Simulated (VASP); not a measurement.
# WS2 in VASP: a series of runs

WS2 is run at these levels: PBE+D3(BJ), PBEsol, LDA; tasks: relaxation of cell and atoms, single point.

All numbers are computed with VASP 6.6.1; they aren't measurements. Logs are shortened: lines on timing, memory, paths and dates and some standing lists are left out, and cuts for length are marked.

**1. The cell of the first run**

The cell holds a slab with vacuum, 3 atoms: a = 3.184 Å, b = 3.184 Å, c = 16.951 Å, α = 90.00°, β = 90.00°, γ = 120.00°.

**2. Relaxation of cell and atoms, PBE+D3(BJ)**

Input file INCAR:

```
PREC     = Accurate       # precision mode
ENCUT    = 600            # plane-wave cutoff, eV
EDIFF    = 1E-7           # SCF threshold, eV
ISMEAR   = -1             # smearing method
SIGMA    = 0.05           # smearing width, eV
LREAL    = F              # projectors in reciprocal space
LASPH    = T              # aspherical terms in the spheres
NELM     = 80             # most SCF steps
ALGO     = Normal         # electronic algorithm
ISIF     = 3              # what is computed and relaxed
LWAVE    = F              # write WAVECAR
LCHARG   = F              # write CHGCAR
GGA      = PE             # functional
IVDW     = 12             # dispersion correction
IBRION   = 2              # ionic algorithm
NSW      = 60             # ionic steps
EDIFFG   = -0.01          # ionic threshold
```

Input file KPOINTS:

```
Automatic mesh
0
Gamma
  10 10 2
```

Input file POSCAR:

```
WS2
1.0
    3.1835163552      0.0000000000      0.0000000000
   -1.5917581776      2.7570060369      0.0000000000
    0.0000000000      0.0000000000     16.9505778900
W S
1 2
Direct
    0.0000000000      0.0000000000      0.0000000000
    0.3333333333      0.6666666667      0.0920005100
    0.3333333333      0.6666666667      0.9079994900
```

Potentials or basis: VASP PAW PBE potentials, release 64 (W_sv, S).

Launch:

```sh
> cat potpaw_PBE.64/W_sv/POTCAR potpaw_PBE.64/S/POTCAR > POTCAR
> mpirun -np 1 vasp_std > vasp.out
```

OUTCAR:

```text
PREC = Accurate
   ENCUT = 600
   EDIFF = 1E-7
   ISMEAR = -1
   LREAL = F
   LASPH = T
   NELM = 80
   ISIF = 3
   GGA = PE
   IVDW = 12
   IBRION = 2
   NSW = 60
   EDIFFG = -0.01
 IVDW          = 12

 ion  position               nearest neighbor table
   1  0.000  0.000  0.000-   2 2.41   3 2.41   2 2.41   3 2.41   2 2.41   3 2.41
   2  0.333  0.667  0.092-   1 2.41   1 2.41   1 2.41
   3  0.333  0.667  0.908-   1 2.41   1 2.41   1 2.41

  LATTYP: Found a hexagonal cell.
 ALAT       =     3.1835163552
 C/A-ratio  =     5.3244827413

  Lattice vectors:

 A1 = (   3.1835163552,   0.0000000000,   0.0000000000)
 A2 = (  -1.5917581776,   2.7570060369,   0.0000000000)
 A3 = (   0.0000000000,   0.0000000000,  16.9505778900)

Analysis of symmetry for initial positions (statically):
=====================================================================
 Subroutine PRICEL returns:
 Original cell was already a primitive cell.

 Routine SETGRP: Setting up the symmetry group for a
 hexagonal supercell.

 Subroutine GETGRP returns: Found 12 space group operations
 (whereof 12 operations were pure point group operations)
 out of a pool of 24 trial point group operations.

The static configuration has the point symmetry D_3h.

Analysis of symmetry for dynamics (positions and initial velocities):
=====================================================================
 Subroutine PRICEL returns:
 Original cell was already a primitive cell.

 Routine SETGRP: Setting up the symmetry group for a
 hexagonal supercell.

 Subroutine GETGRP returns: Found 12 space group operations
 (whereof 12 operations were pure point group operations)
 out of a pool of 24 trial point group operations.

The dynamic configuration has the point symmetry D_3h.

 Subroutine INISYM returns: Found 12 space group operations
 (whereof 12 operations are pure point group operations),
 and found     1 'primitive' translations

----------------------------------------------------------------------------------------

                                     Primitive cell

  volume of cell :     148.7748

  direct lattice vectors                    reciprocal lattice vectors
     3.183516355  0.000000000  0.000000000     0.314118066  0.181356150  0.000000000
    -1.591758178  2.757006037  0.000000000     0.000000000  0.362712300  0.000000000
     0.000000000  0.000000000 16.950577890     0.000000000  0.000000000  0.058995039

  length of vectors
     3.183516355  3.183516355 16.950577890     0.362712300  0.362712300  0.058995039

  position of ions in fractional coordinates (direct lattice)
     0.000000000  0.000000000  0.000000000
     0.333333333  0.666666667  0.092000510
     0.333333333  0.666666667  0.907999490

  ion indices of the primitive-cell ions
   primitive index   ion index
                 1           1
                 2           2
                 3           3

----------------------------------------------------------------------------------------

 KPOINTS: Automatic mesh

Automatic generation of k-mesh.
 Grid dimensions read from file:
 generate k-points for:   10   10    2

 Generating k-lattice:

  Cartesian coordinates                     Fractional coordinates (reciprocal lattice)
     0.031411807  0.018135615  0.000000000     0.100000000 -0.000000000  0.000000000
     0.000000000  0.036271230  0.000000000     0.000000000  0.100000000  0.000000000
     0.000000000  0.000000000  0.029497519     0.000000000  0.000000000  0.500000000

  Length of vectors
     0.036271230  0.036271230  0.029497519

  Shift w.r.t. Gamma in fractional coordinates (k-lattice)
     0.000000000  0.000000000  0.000000000

 Subroutine IBZKPT returns following result:
 ===========================================

 Found     28 irreducible k-points:

 Following reciprocal coordinates:
            Coordinates               Weight
  0.000000  0.000000  0.000000      1.000000
  0.100000  0.000000  0.000000      6.000000
  0.200000  0.000000  0.000000      6.000000
  0.300000  0.000000  0.000000      6.000000
  0.400000 -0.000000  0.000000      6.000000
  0.500000  0.000000  0.000000      3.000000
[... 16 lines left out ...]
  0.300000  0.100000  0.500000     12.000000
  0.400000  0.100000  0.500000     12.000000
 [... further k-points ...]
   k-points           NKPTS =     28   k-points in BZ     NKDIM =     28   number of bands    NBANDS=     17
   number of dos      NEDOS =    301   number of ions     NIONS =      3
   total plane-waves  NPLWV = 109760
   dimension x,y,z NGX =    28 NGY =   28 NGZ =  140
   dimension x,y,z NGXF=    56 NGYF=   56 NGZF=  280
   ions per type =               1   2
   NGX,Y,Z   is equivalent  to a cutoff of  14.62, 14.62, 13.73 a.u.
   NGXF,Y,Z  is equivalent  to a cutoff of  29.24, 29.24, 27.46 a.u.
 SYSTEM =  unknown system
   PREC   = accura    normal or accurate (medium, high low for compatibility)
   ISTART =      0    job   : 0-new  1-cont  2-samecut
   ICHARG =      2    charge: 1-file 2-atom 10-const
   ISPIN  =      1    spin polarized calculation?
   LNONCOLLINEAR =      F non collinear calculations
   LSORBIT =      F    spin-orbit coupling
   LASPH  =      T    aspherical Exc in radial PAW
   ENCUT  =  600.0 eV  44.10 Ry    6.64 a.u.   6.36  6.36 33.85*2*pi/ulx,y,z
   NELM   =     80;   NELMIN=  2; NELMDL= -5     # of ELM steps
   EDIFF  = 0.1E-06   stopping-criterion for ELM
   LREAL  =      F    real-space projection
   EDIFFG = -.1E-01   stopping-criterion for IOM
   NSW    =     60    number of steps for IOM
   IBRION =      2    ionic relax: 0-MD 1-quasi-New 2-CG
   NFREE  =      1    steps in history (QN), initial steepest desc. (CG)
   ISIF   =      3    stress and relaxation
   ISYM   =      2    0-nonsym 1-usesym 2-fastsym
   POTIM  = 0.5000    time-step for ionic-motion
   TEBEG  =    0.0;   TEEND  =   0.0 temperature during run
   PSTRESS=    0.0 pullay stress
   NELECT =      26.0000    total number of electrons
   NUPDOWN=      -1.0000    fix difference up-down
   EMIN   =  10.00;   EMAX   =-10.00  energy-range for DOS
   EFERMI =   0.00;   METHOD = LEGACY
   ISMEAR =    -1;   SIGMA  =   0.05  broadening in eV -4-tet -1-fermi 0-gaus
   EFERMI_NEDOS =   21; number of points for ismear=-14 and -15
   IALGO  =     38    algorithm
   IMIX   =      4    mixing-type and parameters
     AMIX     =   0.40;   BMIX     =  1.00
     AMIX_MAG =   1.60;   BMIX_MAG =  1.00
  volume/ion in A,a.u.               =      49.59       334.66
  Fermi-wavevector in a.u.,A,eV,Ry     =   0.915285  1.729637 11.398226  0.837746
  Thomas-Fermi vector in A             =   2.040009
   LORBIT       =      0    0 simple, 1 ext, 2 COOP (PROOUT), +10 PAW based schemes
   GGA     = PE    functional components
   LHFCALC =     F    Hartree Fock is set to
   AEXX    =    0.0000 exact exchange contribution
   IVDW    =    12    specifies the selected vdW correction
   LEPSILON=     F    determine dielectric tensor
   LRPA    =     F    only Hartree local field effects (RPA)
 conjugate gradient relaxation of ions
 non-spin polarized calculation
  energy-cutoff  :      600.00
  volume of cell :      148.77
 maximum number of plane-waves:      5005
 NGX is ok and might be reduce to    28
   NGX = 13   NGY = 13   NGZ = 67

--------------------------------------- Ionic step        1  -------------------------------------------

 number of electron      25.9999999 magnetization

 Free energy of the ion-electron system (eV)
  ---------------------------------------------------
  ext. energy  EPLUGINS =         0.00000000
  ---------------------------------------------------
  free energy    TOTEN  =       -23.67211525 eV

  energy without entropy =      -23.67211525  energy(sigma->0) =      -23.67211525

------------------------ aborting loop because EDIFF is reached ----------------------------------------

 Edisp (eV)   -0.92085

 E8    (eV) :    -0.4133

  FORCE on cell =-STRESS in cart. coord.  units (eV):
  Direction    XX          YY          ZZ          XY          YZ          ZX
  --------------------------------------------------------------------------------------
  -------------------------------------------------------------------------------------
  Total      -0.55662    -0.55662     0.48726     0.00000     0.00000     0.00000
  in kB      -5.99428    -5.99428     5.24743     0.00000     0.00000     0.00000
  external pressure =       -2.25 kB  Pullay stress =        0.00 kB

 VOLUME and BASIS-vectors are now :
 -----------------------------------------------------------------------------
  energy-cutoff  :      600.00
  volume of cell :      148.77
      direct lattice vectors                 reciprocal lattice vectors
     3.183516355  0.000000000  0.000000000     0.314118066  0.181356150  0.000000000
    -1.591758178  2.757006037  0.000000000     0.000000000  0.362712300  0.000000000
     0.000000000  0.000000000 16.950577890     0.000000000  0.000000000  0.058995039
[... 83 lines left out ...]
 POSITION                                       TOTAL-FORCE (eV/Angst)
 -----------------------------------------------------------------------------------
      0.00000      0.00000      0.00000         0.000000     -0.000000      0.000000
     -0.00000      1.82435      1.57619         0.000000      0.000000     -0.003278
     -0.00000      1.82435     15.48463        -0.000000     -0.000000      0.003278
 -----------------------------------------------------------------------------------
    total drift:                                0.000000     -0.000000     -0.000000

  FREE ENERGIE OF THE ION-ELECTRON SYSTEM (eV)
  ---------------------------------------------------
  free  energy   TOTEN  =       -24.5997906948 eV

  energy  without entropy=      -24.5997906947  energy(sigma->0) =      -24.59979069

--------------------------------------- Ionic step        4  -------------------------------------------

 number of electron      26.0000002 magnetization

 Free energy of the ion-electron system (eV)
  ---------------------------------------------------
  ext. energy  EPLUGINS =         0.00000000
  ---------------------------------------------------
  free energy    TOTEN  =       -23.66797249 eV

  energy without entropy =      -23.66797249  energy(sigma->0) =      -23.66797249

 E-fermi :  -0.2264     XC(G=0):  -4.5509

 val. band max:       -1.2823725216   @ k =   0.0000   0.0000   0.5000
 cond. band min:       0.9359494184   @ k =   0.2000   0.1000   0.0000
 fundamental gap:      2.2183219400
 Fermi energy:        -0.2263949450

 k-point     1 :       0.0000    0.0000    0.0000
  band No.  band energies     occupation
      1     -75.1530      2.00000
      2     -39.4034      2.00000
      3     -39.2309      2.00000
      4     -39.2309      2.00000
      5     -15.9636      2.00000
      6     -14.3398      2.00000
[... 9 lines left out ...]
     16       1.9215      0.00000
     17       1.9215      0.00000
[... 441 lines left out ...]
 k-point    24 :       0.4000    0.1000    0.5000
  band No.  band energies     occupation
      1     -75.1346      2.00000
      2     -39.5675      2.00000
      3     -39.3375      2.00000
      4     -39.3339      2.00000
      5     -13.7865      2.00000
      6     -13.5450      2.00000
[... 9 lines left out ...]
     16       2.9530      0.00000
     17       3.3826      0.00000

 [... further k-points ...]

------------------------ aborting loop because EDIFF is reached ----------------------------------------

 Edisp (eV)   -0.93182

 E8    (eV) :    -0.4183

  FORCE on cell =-STRESS in cart. coord.  units (eV):
  Direction    XX          YY          ZZ          XY          YZ          ZX
  --------------------------------------------------------------------------------------
  -------------------------------------------------------------------------------------
  Total      -0.02631    -0.02631    -0.02319    -0.00000     0.00000    -0.00000
  in kB      -0.28564    -0.28564    -0.25181    -0.00000     0.00000    -0.00000
  external pressure =       -0.27 kB  Pullay stress =        0.00 kB

 VOLUME and BASIS-vectors are now :
 -----------------------------------------------------------------------------
  energy-cutoff  :      600.00
  volume of cell :      147.55
      direct lattice vectors                 reciprocal lattice vectors
     3.160337829  0.000000000  0.000000000     0.316421868  0.182686251 -0.000000000
    -1.580168915  2.736932844 -0.000000000     0.000000000  0.365372502 -0.000000000
     0.000000000  0.000000000 17.058614818     0.000000000  0.000000000  0.058621407

 POSITION                                       TOTAL-FORCE (eV/Angst)
 -----------------------------------------------------------------------------------
      0.00000      0.00000      0.00000         0.000000     -0.000000      0.000000
     -0.00000      1.82462      1.57585        -0.000000      0.000000      0.000043
     -0.00000      1.82462     15.48276         0.000000     -0.000000     -0.000043
 -----------------------------------------------------------------------------------
    total drift:                                0.000000     -0.000000     -0.000000

  FREE ENERGIE OF THE ION-ELECTRON SYSTEM (eV)
  ---------------------------------------------------
  free  energy   TOTEN  =       -24.5997877488 eV

  energy  without entropy=      -24.5997877486  energy(sigma->0) =      -24.59978775

 reached required accuracy - stopping structural energy minimisation
```

Wall time 9.9 min (1 thread of Intel Xeon 8259CL, shared host); peak memory 0.4 GiB.

What came out:

```
Free energy                           : -24.5998 eV
Relaxed cell                          : a = 3.160 Å, b = 3.160 Å, c = 17.059 Å, α = 90.00°, β = 90.00°, γ = 120.00°
Space group after relaxing (to 0.1 Å) : P-6m2 (No. 187)
Energy gained by relaxing             : 2.3 meV/atom
Ionic steps                           : 4
Band gap on the k mesh                : 2.22 eV (least direct gap 2.26 eV)
Dispersion energy per atom            : -0.311 eV
```

The path:
```
step  energy change (eV)  largest force (eV/Å)  pressure (GPa)  volume (Å³)
   1              0.0000                0.1631           -0.22       148.77
   2             -0.0065                0.0367            0.02       147.27
   3             -0.0068                0.0033           -0.02       147.53
   4             -0.0068                0.0000           -0.03       147.55
```

Final structure:
```yaml
crystal:
  lattice:
    - [3.16034, 0.00000, 0.00000]
    - [-1.58017, 2.73693, 0.00000]
    - [0.00000, 0.00000, 17.05861]
  atoms:
    - { symbol: W, position: [0.00000, 0.00000, 0.00000] }
    - { symbol: S, position: [0.33333, 0.66667, 0.09238] }
    - { symbol: S, position: [0.33333, 0.66667, 0.90762] }
```

Levels at points of the mesh, in eV from the valence-band top:
```
           k point  band 9  band 10  band 11  band 12  band 13  band 14  band 15  band 16  band 17
(0.00, 0.00, 0.00)   -2.67    -2.06    -1.43    -1.43     0.00     3.07     3.07     3.20     3.20
(0.50, 0.00, 0.00)   -4.33    -3.26    -2.08    -1.08    -0.82     3.09     3.50     4.20     4.89
(0.00, 0.00, 0.50)   -2.67    -2.06    -1.43    -1.43     0.00     3.07     3.07     3.20     3.20
(0.50, 0.00, 0.50)   -4.33    -3.26    -2.08    -1.08    -0.82     3.09     3.50     4.20     4.89
```

Caveat: spin-orbit coupling is left out, which moves the levels of the heavy elements.

**3. Single point, PBEsol, non-collinear spin, zero start, spin-orbit coupling**

Input file INCAR:

```
SYSTEM = WS2
ALGO     = Normal         ! electronic algorithm
EDIFF    = 1E-7           ! SCF threshold, eV
ENCUT    = 520            ! plane-wave cutoff, eV
GGA      = PS             ! functional
GGA_COMPAT= .FALSE.      
ISIF     = 2              ! what is computed and relaxed
ISMEAR   = -1             ! smearing method
LASPH    = .TRUE.         ! aspherical terms in the spheres
LCHARG   = .FALSE.        ! write CHGCAR
LMAXMIX  = 4              ! l up to which the mixer works
LORBIT   = 11             ! projections on sites
LORBMOM  = .TRUE.       
LREAL    = .FALSE.        ! projectors in reciprocal space
LSORBIT  = .TRUE.         ! spin-orbit coupling
LWAVE    = .FALSE.        ! write WAVECAR
MAGMOM   = 0 0 0 0 0 0 0 0 0 ! initial moments
NBANDS   = 39             ! bands
NELM     = 150            ! most SCF steps
PREC     = Accurate       ! precision mode
SIGMA    = 0.05           ! smearing width, eV
```

Input file KPOINTS:

```
k-points
0
G
  10 10 2
  0 0 0
```

POSCAR is that of step 2.

Potentials or basis: VASP PAW PBE potentials, release 64 (W_sv, S).

Launch:

```sh
> cat potpaw_PBE.64/W_sv/POTCAR potpaw_PBE.64/S/POTCAR > POTCAR
> mpirun -np 1 vasp_ncl > vasp.out
```

OUTCAR:

```text
SYSTEM = WS2
   EDIFF = 1E-7
   ENCUT = 520
   GGA = PS
   ISIF = 2
   ISMEAR = -1
   LASPH = .TRUE.
   LORBIT = 11
   LREAL = .FALSE.
   LSORBIT = .TRUE.
   NELM = 150
   PREC = Accurate

 ion  position               nearest neighbor table
   1  0.000  0.000  0.000-   2 2.41   3 2.41   2 2.41   3 2.41   2 2.41   3 2.41
   2  0.333  0.667  0.092-   1 2.41   1 2.41   1 2.41
   3  0.333  0.667  0.908-   1 2.41   1 2.41   1 2.41

  LATTYP: Found a hexagonal cell.
 ALAT       =     3.1835163552
 C/A-ratio  =     5.3244827413

  Lattice vectors:

 A1 = (   3.1835163552,   0.0000000000,   0.0000000000)
 A2 = (  -1.5917581776,   2.7570060369,   0.0000000000)
 A3 = (   0.0000000000,   0.0000000000,  16.9505778900)

Analysis of symmetry for initial positions (statically):
=====================================================================
[... 1308 lines left out ...]
     0.0000000     0.0000000     0.0000000     0.0000000     0.0000000     0.0000000     0.0000000
     0.0000000     0.0000000     0.0000000     0.0000000     0.0000000     0.0000000     0.0000000
     0.0000000     0.0000000     0.0000000     0.0000000     0.0000000     0.0000000     0.0000000

 total charge

# of ion       s       p       d       tot
------------------------------------------
    1        2.322   6.332   3.397  12.052
    2        1.352   2.344   0.000   3.696
    3        1.352   2.344   0.000   3.696
--------------------------------------------------
tot          5.026  11.020   3.397  19.443

 magnetization (x)

# of ion       s       p       d       tot
------------------------------------------
    1        0.000   0.000  -0.000  -0.000
    2        0.000  -0.000   0.000  -0.000
    3       -0.000   0.000   0.000   0.000
--------------------------------------------------
tot         -0.000  -0.000  -0.000  -0.000

 magnetization (y)

# of ion       s       p       d       tot
------------------------------------------
    1        0.000  -0.000  -0.000  -0.000
    2        0.000   0.000   0.000   0.000
    3        0.000   0.000   0.000   0.000
--------------------------------------------------
tot          0.000  -0.000  -0.000  -0.000

 magnetization (z)

# of ion       s       p       d       tot
------------------------------------------
    1       -0.000   0.000  -0.000  -0.000
    2       -0.000   0.000   0.000   0.000
    3        0.000   0.000   0.000   0.000
--------------------------------------------------
tot         -0.000   0.000  -0.000   0.000
```

Run time: 10 min. Hardware: 1 thread of Intel Xeon 6975P-C (Granite Rapids), shared host; peak memory 0.75 GiB.

What came out:

| Property | Result |
| --- | --- |
| Free energy | -25.9951 eV |
| Largest force | 0.081 eV/Å |
| Net moment | 0.00 μB per cell |
| Valence electrons inside the program's atomic spheres | W 12.05; S 3.70 |

Forces in eV/Å, atoms in the order of the input:
```
W    0.000  0.000  0.000
S    0.000  0.000 -0.081
S    0.000  0.000  0.081
```

Moments on the atoms (μB; x, y, z):
```
W   0.00 0.00 0.00
S   0.00 0.00 0.00
S   0.00 0.00 0.00
```

Caveat: the PAW data sets were made with another functional, which shifts forces and pressure a little.

[end of part 1 of 2]
